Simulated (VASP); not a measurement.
Here is a VASP 6.6.1 calculation.

INCAR

```
PREC = Accurate
ENCUT = 520
EDIFF = 1E-6
ISMEAR = 0
SIGMA = 0.1
LREAL = Auto
LASPH = True
NELM = 80
ALGO = Normal
ISIF = 2
LWAVE = False
LCHARG = False
GGA = PE
NBANDS = 69
```

KPOINTS

```
Automatic mesh
0
Gamma
  4 4 4
  0.5 0.5 0.5
```

Contents of POSCAR:

```
Ti5Al15H
1.0
   -5.7680202880     -1.9226734293      4.3114047964
   -1.9226734293      5.7680202880     -4.3114047964
    1.9226734293     -5.7680202880     -4.3114047964
Ti Al H
5 15 1
Direct
    0.8006038241      0.2005457644      0.6003802284
    0.4046179596      0.6027695219      0.8017100150
    0.5992667722      0.3997274060      0.2003799275
    0.2005046172      0.8004656525      0.4005910362
    0.9957476765      0.9965332677      0.9989022608
    0.3976394474      0.1005454438      0.3013436626
    0.0026898484      0.5036792847      0.5032013564
    0.1998968177      0.2995830915      0.8999684104
    0.8042924900      0.6901671397      0.1036496465
    0.5970089265      0.8994551338      0.6895061150
    0.6998571778      0.0633111591      0.1631801213
    0.3006543343      0.4504706172      0.3503534070
    0.5000843541      0.2504275742      0.7503297860
    0.0995628259      0.6492252679      0.9501148476
    0.9003944578      0.8502502558      0.5510769843
    0.4999441847      0.7499429114      0.2488022677
    0.0991012811      0.1500988491      0.4508094072
    0.3013366135      0.9513668994      0.8513924071
    0.9003941978      0.3476544618      0.0501692045
    0.6999899616      0.5438796250      0.6437771412
    0.7044759028      0.8295022661      0.9429990756
```

Potentials or basis: VASP PAW PBE potentials, release 64 (Ti_sv, Al, H).

Launch:

```console
$ cat potpaw_PBE.64/Ti_sv/POTCAR potpaw_PBE.64/Al/POTCAR potpaw_PBE.64/H/POTCAR > POTCAR
$ mpirun -np 1 vasp_std > vasp.out
```

Task: What does it give for the largest force?

Result: 0.130 eV/Å.

Task: Estimate the band gap on the k mesh.

Result: Zero (bands 53 and 54 overlap by 0.30 eV).

Task: Predict the pressure.

Result: 0.6 GPa.

Forces in eV/Å, atoms in the order of the input:
```
Ti  -0.008 -0.003  0.005
Ti  -0.030 -0.002 -0.008
Ti   0.019  0.005  0.010
Ti  -0.001 -0.003  0.020
Ti   0.024  0.002 -0.004
Al   0.005  0.001 -0.004
Al  -0.005 -0.002 -0.001
Al  -0.001  0.003  0.002
Al   0.000 -0.003  0.017
Al  -0.001  0.002  0.018
Al   0.001 -0.003 -0.016
Al   0.002 -0.002  0.014
Al   0.004 -0.002  0.020
Al  -0.003 -0.003  0.017
Al  -0.006  0.004  0.017
Al   0.004 -0.001  0.004
Al  -0.006 -0.003 -0.003
Al   0.005 -0.003  0.001
Al  -0.005  0.001  0.006
Al   0.001 -0.002  0.015
H   -0.001  0.014 -0.129
```

Run time: the PBE single point behind this (21 atoms in its input) took 24 min (wall time) on one MPI rank of Intel Xeon Platinum 8488C (Sapphire Rapids). The host was shared, so the time is rough.
